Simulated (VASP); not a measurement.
# Co in VASP: notebook

Runs on Co. Level: r2SCAN. Tasks: single point.

All numbers are computed with VASP 6.6.1; they aren't measurements. Logs are shortened: lines on timing, memory, paths and dates and some standing lists are left out, and cuts for length are marked.

**1. The cell of the first run**

The typed cell holds 2 atoms: a = 3.234 Å, b = 3.234 Å, c = 3.235 Å, α = 98.08°, β = 98.08°, γ = 135.95°.

**2. Single point, r2SCAN**

Contents of POSCAR:

```
Co
1.0
   -2.1201073932      2.1200417444      1.2127754861
    2.1200417444     -2.1201073932      1.2127754861
    2.1203967051      2.1203967051     -1.2128957221
Co
2
Direct
    0.9999945772      0.0000054228      1.0000000000
    0.7500054228      0.2499945772      0.5000000000
```

Contents of INCAR.step1:

```
PREC     = Accurate       # precision mode
ENCUT    = 520            # plane-wave cutoff, eV
ISMEAR   = -1             # smearing method
SIGMA    = 0.1            # smearing width, eV
LREAL    = False          # projectors in reciprocal space
LASPH    = True           # aspherical terms in the spheres
NELM     = 80             # most SCF steps
NBANDS   = 16             # bands
ISYM     = 0            
GGA      = PE             # functional
ALGO     = Normal         # electronic algorithm
EDIFF    = 1E-4           # SCF threshold, eV
LWAVE    = True           # write WAVECAR
LCHARG   = False          # write CHGCAR
```

Contents of INCAR.step2:

```
PREC     = Accurate       # precision mode
ENCUT    = 520            # plane-wave cutoff, eV
EDIFF    = 1E-7           # SCF threshold, eV
ISMEAR   = -1             # smearing method
SIGMA    = 0.1            # smearing width, eV
LREAL    = False          # projectors in reciprocal space
LASPH    = True           # aspherical terms in the spheres
NELM     = 80             # most SCF steps
ALGO     = Normal         # electronic algorithm
ISIF     = 2              # what is computed and relaxed
LWAVE    = False          # write WAVECAR
LCHARG   = False          # write CHGCAR
METAGGA  = R2SCAN         # meta-GGA
LMIXTAU  = True         
NBANDS   = 16             # bands
ISYM     = 0            
ISTART   = 1
```

Contents of KPOINTS:

```
Automatic mesh
0
Gamma
  15 15 10
```

Potentials or basis: VASP PAW PBE potentials, release 64 (Co).

Command:

```console
cat potpaw_PBE.64/Co/POTCAR > POTCAR
cp INCAR.step1 INCAR
mpirun -np 1 vasp_std > vasp.out
cp INCAR.step2 INCAR
mpirun -np 1 vasp_std > vasp.out
```

OUTCAR:

```text
PREC = Accurate
   ENCUT = 520
   EDIFF = 1E-7
   ISMEAR = -1
   LREAL = False
   LASPH = True
   NELM = 80
   ISIF = 2
   METAGGA = R2SCAN
   ISYM = 0
   ISTART = 1

 ion  position               nearest neighbor table
   1  1.000  0.000  0.000-   2 2.21   2 2.21   2 2.21   2 2.21   2 2.79   2 2.79   2 2.79   2 2.79

   2  0.750  0.250  0.500-   1 2.21   1 2.21   1 2.21   1 2.21   1 2.79   1 2.79   1 2.79   1 2.79

IMPORTANT INFORMATION: All symmetrisations will be switched off!
NOSYMM: (Re-)initialisation of all symmetry stuff for point group C_1.

----------------------------------------------------------------------------------------

                                     Primitive cell

  volume of cell :      21.8073

  direct lattice vectors                    reciprocal lattice vectors
    -2.120107393  2.120041744  1.212775486    -0.000004400  0.235836361  0.412283845
     2.120041744 -2.120107393  1.212775486     0.235836361 -0.000004400  0.412283845
     2.120396705  2.120396705 -1.212895722     0.235808582  0.235808582  0.000012765

  length of vectors
     3.234232016  3.234232016  3.234699431     0.474970271  0.474970271  0.333483696

  position of ions in fractional coordinates (direct lattice)
     0.999994577  0.000005423  0.000000000
     0.750005423  0.249994577  0.500000000

  ion indices of the primitive-cell ions
   primitive index   ion index
                 1           1
                 2           2

----------------------------------------------------------------------------------------

 KPOINTS: Automatic mesh

Automatic generation of k-mesh.
 Grid dimensions read from file:
 generate k-points for:   15   15   10

 Generating k-lattice:

  Cartesian coordinates                     Fractional coordinates (reciprocal lattice)
    -0.000000293  0.015722424  0.027485590     0.066666667 -0.000000000  0.000000000
     0.015722424 -0.000000293  0.027485590    -0.000000000  0.066666667  0.000000000
     0.023580858  0.023580858  0.000001276     0.000000000  0.000000000  0.100000000

  Length of vectors
     0.031664685  0.031664685  0.033348370

  Shift w.r.t. Gamma in fractional coordinates (k-lattice)
     0.000000000  0.000000000  0.000000000

 Subroutine IBZKPT returns following result:
 ===========================================

 Found   1126 irreducible k-points:

 Following reciprocal coordinates:
            Coordinates               Weight
  0.000000  0.000000  0.000000      1.000000
  0.066667  0.000000 -0.000000      2.000000
  0.000000 -0.066667  0.000000      2.000000
  0.133333  0.000000  0.000000      2.000000
  0.000000 -0.133333  0.000000      2.000000
  0.200000  0.000000 -0.000000      2.000000
[... 16 lines left out ...]
  0.333333  0.066667 -0.000000      2.000000
 -0.066667 -0.333333  0.000000      2.000000
 [... further k-points ...]
   k-points           NKPTS =   1126   k-points in BZ     NKDIM =   1126   number of bands    NBANDS=     16
   number of dos      NEDOS =    301   number of ions     NIONS =      2
   total plane-waves  NPLWV =  13824
   dimension x,y,z NGX =    24 NGY =   24 NGZ =   24
   dimension x,y,z NGXF=    48 NGYF=   48 NGZF=   48
   ions per type =               2
   NGX,Y,Z   is equivalent  to a cutoff of  12.34, 12.34, 12.33 a.u.
   NGXF,Y,Z  is equivalent  to a cutoff of  24.67, 24.67, 24.67 a.u.
 SYSTEM =  unknown system
   PREC   = accura    normal or accurate (medium, high low for compatibility)
   ISTART =      1    job   : 0-new  1-cont  2-samecut
   ICHARG =      0    charge: 1-file 2-atom 10-const
   ISPIN  =      1    spin polarized calculation?
   LNONCOLLINEAR =      F non collinear calculations
   LSORBIT =      F    spin-orbit coupling
   LASPH  =      T    aspherical Exc in radial PAW
   ENCUT  =  520.0 eV  38.22 Ry    6.18 a.u.   6.01  6.01  6.01*2*pi/ulx,y,z
   NELM   =     80;   NELMIN=  2; NELMDL=  0     # of ELM steps
   EDIFF  = 0.1E-06   stopping-criterion for ELM
   LREAL  =      F    real-space projection
   EDIFFG = 0.1E-05   stopping-criterion for IOM
   NSW    =      0    number of steps for IOM
   IBRION =     -1    ionic relax: 0-MD 1-quasi-New 2-CG
   NFREE  =      0    steps in history (QN), initial steepest desc. (CG)
   ISIF   =      2    stress and relaxation
   ISYM   =      0    0-nonsym 1-usesym 2-fastsym
   POTIM  = 0.5000    time-step for ionic-motion
   TEBEG  =    0.0;   TEEND  =   0.0 temperature during run
   PSTRESS=    0.0 pullay stress
   NELECT =      18.0000    total number of electrons
   NUPDOWN=      -1.0000    fix difference up-down
   EMIN   =  10.00;   EMAX   =-10.00  energy-range for DOS
   EFERMI =   0.00;   METHOD = LEGACY
   ISMEAR =    -1;   SIGMA  =   0.10  broadening in eV -4-tet -1-fermi 0-gaus
   EFERMI_NEDOS =   21; number of points for ismear=-14 and -15
   IALGO  =     38    algorithm
   IMIX   =      4    mixing-type and parameters
     AMIX     =   0.40;   BMIX     =  1.00
     AMIX_MAG =   1.60;   BMIX_MAG =  1.00
  volume/ion in A,a.u.               =      10.90        73.58
  Fermi-wavevector in a.u.,A,eV,Ry     =   1.535672  2.901999 32.086446  2.358287
  Thomas-Fermi vector in A             =   2.642427
   LORBIT       =      0    0 simple, 1 ext, 2 COOP (PROOUT), +10 PAW based schemes
   METAGGA = R2SCAN    functional components
   LHFCALC =     F    Hartree Fock is set to
   AEXX    =    0.0000 exact exchange contribution
   IVDW    =     0    specifies the selected vdW correction
   LEPSILON=     F    determine dielectric tensor
   LRPA    =     F    only Hartree local field effects (RPA)
 non-spin polarized calculation
  energy-cutoff  :      520.00
  volume of cell :       21.81
 maximum number of plane-waves:       608
   NGX = 11   NGY = 11   NGZ = 11

 number of electron      17.9999982 magnetization

 Free energy of the ion-electron system (eV)
  ---------------------------------------------------
  ext. energy  EPLUGINS =         0.00000000
  ---------------------------------------------------
  free energy    TOTEN  =       -24.41906450 eV

  energy without entropy =      -24.28143723  energy(sigma->0) =      -24.35025086

 E-fermi :   9.9865     XC(G=0): -14.4388

 val. band max:        9.9856277276   @ k =  -0.4667   0.4667  -0.1000
 cond. band min:       9.9865937174   @ k =  -0.2667   0.0000   0.4000
 fundamental gap:      0.0009659898
 Fermi energy:         9.9864770123

 k-point     1 :       0.0000    0.0000    0.0000
  band No.  band energies     occupation
      1       0.8822      2.00000
      2       5.0621      2.00000
      3       6.3429      2.00000
      4       7.0476      2.00000
      5       7.5789      2.00000
      6       9.2438      1.99881
[... 8 lines left out ...]
     15      26.4706      0.00000
     16      34.5001      0.00000

 k-point     2 :       0.0667    0.0000   -0.0000
  band No.  band energies     occupation
      1       1.0535      2.00000
      2       5.1338      2.00000
      3       6.3495      2.00000
      4       7.1646      2.00000
      5       7.6236      2.00000
      6       8.9635      1.99993
[... 8 lines left out ...]
     15      26.5641      0.00000
     16      33.1926      0.00000

 k-point     3 :       0.0000   -0.0667    0.0000
  band No.  band energies     occupation
      1       1.0535      2.00000
      2       5.1338      2.00000
      3       6.3495      2.00000
      4       7.1646      2.00000
      5       7.6236      2.00000
      6       8.9635      1.99993
[... 8 lines left out ...]
     15      26.5641      0.00000
     16      33.1926      0.00000

 k-point     4 :       0.1333    0.0000    0.0000
  band No.  band energies     occupation
      1       1.5565      2.00000
      2       5.3360      2.00000
      3       6.3929      2.00000
      4       7.4104      2.00000
      5       7.7335      2.00000
      6       8.5156      2.00000
[... 8 lines left out ...]
     15      26.7658      0.00000
     16      30.2263      0.00000

 k-point     5 :       0.0000   -0.1333    0.0000
  band No.  band energies     occupation
      1       1.5565      2.00000
      2       5.3360      2.00000
      3       6.3929      2.00000
      4       7.4104      2.00000
      5       7.7335      2.00000
      6       8.5156      2.00000
[... 8 lines left out ...]
     15      26.7658      0.00000
     16      30.2263      0.00000

 k-point     6 :       0.2000    0.0000   -0.0000
  band No.  band energies     occupation
      1       2.3535      2.00000
      2       5.6216      2.00000
      3       6.4735      2.00000
      4       7.3989      2.00000
      5       8.0003      2.00000
      6       8.0465      2.00000
[... 8 lines left out ...]
     15      26.2768      0.00000
     16      28.1608      0.00000
[... 267 lines left out ...]
 k-point    21 :       0.2667    0.0667   -0.0000
  band No.  band energies     occupation
      1       4.2107      2.00000
      2       5.9632      2.00000
      3       6.4923      2.00000
      4       7.1672      2.00000
      5       7.5522      2.00000
      6       8.1496      2.00000
[... 8 lines left out ...]
     15      24.9643      0.00000
     16      26.7128      0.00000

 k-point    22 :      -0.0667   -0.2667    0.0000
  band No.  band energies     occupation
      1       4.2107      2.00000
      2       5.9632      2.00000
      3       6.4923      2.00000
      4       7.1672      2.00000
      5       7.5522      2.00000
      6       8.1496      2.00000
[... 8 lines left out ...]
     15      24.9643      0.00000
     16      26.7128      0.00000

 k-point    23 :       0.3333    0.0667   -0.0000
  band No.  band energies     occupation
      1       5.0395      2.00000
      2       5.8764      2.00000
      3       6.4763      2.00000
      4       7.2195      2.00000
      5       7.8104      2.00000
      6       8.0764      2.00000
[... 8 lines left out ...]
     15      24.2096      0.00000
     16      25.6209      0.00000

 k-point    24 :      -0.0667   -0.3333    0.0000
  band No.  band energies     occupation
      1       5.0395      2.00000
      2       5.8764      2.00000
      3       6.4763      2.00000
      4       7.2195      2.00000
      5       7.8104      2.00000
      6       8.0764      2.00000
[... 8 lines left out ...]
     15      24.2096      0.00000
     16      25.6209      0.00000

 [... further k-points ...]

------------------------ aborting loop because EDIFF is reached ----------------------------------------

  FORCE on cell =-STRESS in cart. coord.  units (eV):
  Direction    XX          YY          ZZ          XY          YZ          ZX
  --------------------------------------------------------------------------------------
  -------------------------------------------------------------------------------------
  Total        0.0218406      0.0218406      0.0159519      0.0006308     -0.0004197     -0.0004197
  in kB        1.6046216      1.6046236      1.1719790      0.0463468     -0.0308346     -0.0308346
  external PRESSURE =       1.4604081 kB  Pullay stress =       0.0000000 kB

 VOLUME and BASIS-vectors are now :
 -----------------------------------------------------------------------------
  energy-cutoff  :      520.00
  volume of cell :       21.81
      direct lattice vectors                 reciprocal lattice vectors
    -2.120107393  2.120041744  1.212775486    -0.000004400  0.235836361  0.412283845
     2.120041744 -2.120107393  1.212775486     0.235836361 -0.000004400  0.412283845
     2.120396705  2.120396705 -1.212895722     0.235808582  0.235808582  0.000012765

 POSITION                                       TOTAL-FORCE (eV/Angst)
 -----------------------------------------------------------------------------------
     -2.12008      2.12002      1.21278         0.000015     -0.000015     -0.000000
      0.00011      2.12023      0.60633        -0.000015      0.000015      0.000000
 -----------------------------------------------------------------------------------
    total drift:                               -0.000001      0.000001     -0.000000

  FREE ENERGIE OF THE ION-ELECTRON SYSTEM (eV)
  ---------------------------------------------------
  free  energy   TOTEN  =       -24.4190644967 eV

  energy  without entropy=      -24.2814372322  energy(sigma->0) =      -24.35025086
```

It took 6.9 min on 1 thread of Intel Xeon 6975P-C (Granite Rapids), shared host; peak memory 0.42 GiB.

What came out:

```
Free energy            : -24.4191 eV
Pressure               : 0.1 GPa
Band gap on the k mesh : zero (bands 9 and 10 overlap by 1.37 eV)
```

Caveat: the PAW data sets were made with another functional, which shifts forces and pressure a little; the run has no spin polarisation.

**3. Single point, r2SCAN (11.34 Å³/atom)**

This run uses another cell than the first one, of 11.34 Å³/atom.

Contents of POSCAR:

```
Co
1.0
   -2.1480067426      2.1479402298      1.2287348884
    2.1479402298     -2.1480067426      1.2287348884
    2.1482998616      2.1482998616     -1.2288567067
Co
2
Direct
    0.9999945772      0.0000054228      1.0000000000
    0.7500054228      0.2499945772      0.5000000000
```

Contents of INCAR.step1:

```
SYSTEM = Co
PREC = Accurate
ENCUT = 520
ISMEAR = -1
SIGMA = 0.1
LREAL = .FALSE.
LASPH = .TRUE.
NELM = 60
NBANDS = 16
GGA = PE
ALGO = Normal
EDIFF = 1E-4
LWAVE = .TRUE.
LCHARG = .FALSE.
```

Contents of INCAR.step2:

```
SYSTEM = Co
PREC = Accurate
ENCUT = 520
EDIFF = 1E-6
ISMEAR = -1
SIGMA = 0.1
LREAL = .FALSE.
LASPH = .TRUE.
NELM = 60
ALGO = Normal
ISIF = 2
LWAVE = .FALSE.
LCHARG = .TRUE.
METAGGA = R2SCAN
LMIXTAU = .TRUE.
LELF = .TRUE.
LVHAR = .TRUE.
NBANDS = 16
ISTART = 1
```

Contents of KPOINTS:

```
regular mesh
0
G
  17 17 12
  0 0 0
```

Potentials or basis: VASP PAW PBE potentials, release 64 (Co).

Command:

```console
cat potpaw_PBE.64/Co/POTCAR > POTCAR
cp INCAR.step1 INCAR
mpirun -np 1 vasp_std > vasp.out
cp INCAR.step2 INCAR
mpirun -np 1 vasp_std > vasp.out
```

It took 6.8 min on 1 thread of Intel Xeon 6975P-C (Granite Rapids), shared host; peak memory 0.38 GiB.

Results (log left out):

```yaml
Free_energy: -24.3965 eV
Pressure: -8.1 GPa
Band_gap_on_the_k_mesh: zero (bands 9 and 10 overlap by 1.33 eV)
```

Stress tensor (GPa, compression positive):
```
-8.33  0.01  0.00
 0.01 -8.33  0.00
 0.00  0.00 -7.61
```

Levels at points of the mesh, in eV from the Fermi level:
```tsv
k point	band 6	band 7	band 8	band 9	band 10	band 11	band 12	band 13
(0.00, 0.00, 0.00)	-0.70	-0.70	-0.62	-0.62	0.56	1.25	7.59	7.59
(0.00, 0.00, 0.50)	-2.21	-0.85	-0.85	0.00	0.00	0.37	0.37	14.33
```

Caveat: the cell stands under tension; the PAW data sets were made with another functional, which shifts forces and pressure a little; the run has no spin polarisation. Spin polarisation is off, so any magnetic state and its effect on volume and gap are missing.

**4. Single point, r2SCAN (11.78 Å³/atom)**

This run uses another cell than the first one, of 11.78 Å³/atom.

Contents of POSCAR:

```
Co
1.0
   -2.1751995881      2.1751322333      1.2442901459
    2.1751322333     -2.1751995881      1.2442901459
    2.1754964179      2.1754964179     -1.2444135063
Co
2
Direct
    0.9999945772      0.0000054228      1.0000000000
    0.7500054228      0.2499945772      0.5000000000
```

Contents of INCAR.step1:

```
SYSTEM = Co
ALGO = Normal ; EDIFF = 1E-4
ENCUT = 520 ; GGA = PE
ISMEAR = -1 ; LASPH = .True.
LCHARG = .False. ; LREAL = .False.
LWAVE = .True. ; NBANDS = 16
NELM = 80 ; PREC = Accurate
SIGMA = 0.1
```

Contents of INCAR.step2:

```
SYSTEM = Co
ALGO = Normal ; EDIFF = 1E-7
ENCUT = 520 ; ISIF = 2
ISMEAR = -1 ; ISTART = 1
LASPH = .True. ; LCHARG = .False.
LMIXTAU = .True. ; LREAL = .False.
LWAVE = .False. ; METAGGA = R2SCAN
NBANDS = 16 ; NELM = 80
PREC = Accurate ; SIGMA = 0.1
```

Contents of KPOINTS:

```
k-points
0
Gamma
  17 17 12
  0 0 0
```

Command:

```console
cat potpaw_PBE.64/Co/POTCAR > POTCAR
cp INCAR.step1 INCAR
mpirun -np 1 vasp_std > vasp.out
cp INCAR.step2 INCAR
mpirun -np 1 vasp_std > vasp.out
```

Run time: 16 min. Hardware: 1 thread of Intel Xeon 6975P-C (Granite Rapids), shared host; peak memory 0.41 GiB.

The run converged. Its results:

```yaml
Free_energy: -24.3338 eV
Pressure: -14.6 GPa
Band_gap_on_the_k_mesh: zero (bands 9 and 10 overlap by 1.27 eV)
```

Stress tensor (GPa, compression positive):
```
-15.12   0.00   0.00
  0.00 -15.12   0.00
  0.00   0.00 -13.69
```

Levels at points of the mesh, in eV from the Fermi level:
```csv
k point,band 6,band 7,band 8,band 9,band 10,band 11,band 12,band 13
"(0.00, 0.00, 0.00)",-0.67,-0.67,-0.59,-0.59,0.53,1.19,7.41,7.41
"(0.00, 0.00, 0.50)",-2.11,-0.82,-0.82,0.00,0.00,0.35,0.35,13.96
```

Caveat: the cell stands under tension; the PAW data sets were made with another functional, which shifts forces and pressure a little; the run has no spin polarisation.

**5. Overview**

```tsv
cell	k mesh	gap on the mesh (eV)	pressure (GPa)
a = 3.234 Å, angles 98.1, 98.1, 136.0°, 2 atoms	15 × 15 × 10	none	0.1
a = 3.277 Å, angles 98.1, 98.1, 136.0°, 2 atoms	17 × 17 × 12	none	-8.1
a = 3.318 Å, angles 98.1, 98.1, 136.0°, 2 atoms	17 × 17 × 12	none	-14.6
```

Alike in all rows: task single point; level r2SCAN; potentials or basis VASP PAW PBE potentials, release 64 (Co); no spin polarisation; cutoff (eV) 520; smearing fermi-dirac 0.1 eV.

Caveats: the PAW data sets were made with another functional, which shifts forces and pressure a little; the run has no spin polarisation; the cell stands under tension (at least some runs).

Absolute energies hang on the potentials; compare differences alone.
